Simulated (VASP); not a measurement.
Wanted: the native input for a VASP 6.6.1 run.

```yaml
Task: single point
Functional: PBE
Potentials_or_basis: VASP PAW PBE potentials, release 64 (Zn, O)
Cutoff: 520 eV
k_mesh: 1 × 1 × 1
Occupations: gaussian, width 0.01 eV
Spin: no spin polarisation
Dipole_correction: no
Further_INCAR_settings: LREAL = Auto; ALGO = Normal; EDIFF = 1e-07; NBANDS = 246
```

The structure of ZnO lies in POSCAR:

```
ZnO
1.0
   -3.2793907958      5.6800714764      5.2932332175
   -3.2793907959     -5.6800714763      5.2932332175
    6.5587815918     -0.0000000001      5.2932332175
Zn O
24 24
Direct
    0.3335348034      0.6668681368      0.5002014701
    0.6668681368      0.5002014701      0.3335348034
    0.0002014701      0.8335348034      0.6668681368
    0.1668681368      0.5002014701      0.8335348034
    0.5002014701      0.8335348034      0.1668681368
    0.1668681368      0.0002014701      0.3335348034
    0.5002014701      0.3335348034      0.6668681368
    0.8335348034      0.6668681368      0.0002014701
    0.8335348034      0.1668681368      0.5002014701
    0.3335348034      0.1668681368      0.0002014701
    0.6668681368      0.0002014701      0.8335348034
    0.0002014701      0.3335348034      0.1668681368
    0.3335348034      0.5002014701      0.1668681368
    0.6668681368      0.3335348034      0.0002014701
    0.0002014701      0.6668681368      0.3335348034
    0.1668681368      0.3335348034      0.5002014701
    0.5002014701      0.6668681368      0.8335348034
    0.1668681368      0.8335348034      0.0002014701
    0.5002014701      0.1668681368      0.3335348034
    0.8335348034      0.5002014701      0.6668681368
    0.8335348034      0.0002014701      0.1668681368
    0.3335348034      0.0002014701      0.6668681368
    0.6668681368      0.8335348034      0.5002014701
    0.0002014701      0.1668681368      0.8335348034
    0.4599018632      0.7932351966      0.6265685299
    0.7932351966      0.6265685299      0.4599018632
    0.1265685299      0.9599018632      0.7932351966
    0.2932351966      0.6265685299      0.9599018632
    0.6265685299      0.9599018632      0.2932351966
    0.2932351966      0.1265685299      0.4599018632
    0.6265685299      0.4599018632      0.7932351966
    0.9599018632      0.7932351966      0.1265685299
    0.9599018632      0.2932351966      0.6265685299
    0.4599018632      0.2932351966      0.1265685299
    0.7932351966      0.1265685299      0.9599018632
    0.1265685299      0.4599018632      0.2932351966
    0.4599018632      0.6265685299      0.2932351966
    0.7932351966      0.4599018632      0.1265685299
    0.1265685299      0.7932351966      0.4599018632
    0.2932351966      0.4599018632      0.6265685299
    0.6265685299      0.7932351966      0.9599018632
    0.2932351966      0.9599018632      0.1265685299
    0.6265685299      0.2932351966      0.4599018632
    0.9599018632      0.6265685299      0.7932351966
    0.9599018632      0.1265685299      0.2932351966
    0.4599018632      0.1265685299      0.7932351966
    0.7932351966      0.9599018632      0.6265685299
    0.1265685299      0.2932351966      0.9599018632
```

The input as run:

INCAR

```
SYSTEM = ZnO
PREC = Accurate ; ENCUT = 520
EDIFF = 1E-7 ; ISMEAR = 0
SIGMA = 0.01 ; LREAL = Auto
LASPH = .True. ; NELM = 80
ALGO = Normal ; ISIF = 2
LWAVE = .False. ; LCHARG = .True.
GGA = PE ; LELF = .True.
LVHAR = .True. ; NBANDS = 246
```

KPOINTS

```
regular mesh
0
Gamma
  1 1 1
  0 0 0
```

Potentials or basis: VASP PAW PBE potentials, release 64 (Zn, O).

Run with:

```console
$ cat potpaw_PBE.64/Zn/POTCAR potpaw_PBE.64/O/POTCAR > POTCAR
$ mpirun -np 1 vasp_gam > vasp.out
```

Results of the run:

```yaml
Pressure: 0.6 GPa
Largest_force: 0.034 eV/Å
Band_gap_on_the_k_mesh: 0.71 eV
```

Caveat: the k points lie up to 0.75 Å⁻¹ apart; semilocal functionals underestimate gaps, and a narrow one can read as zero.

Run time: 3.4 min on 1 thread of Intel(R) Xeon(R) Platinum 8488C (Sapphire Rapids), with other jobs on the host, peak memory 0.54 GiB.
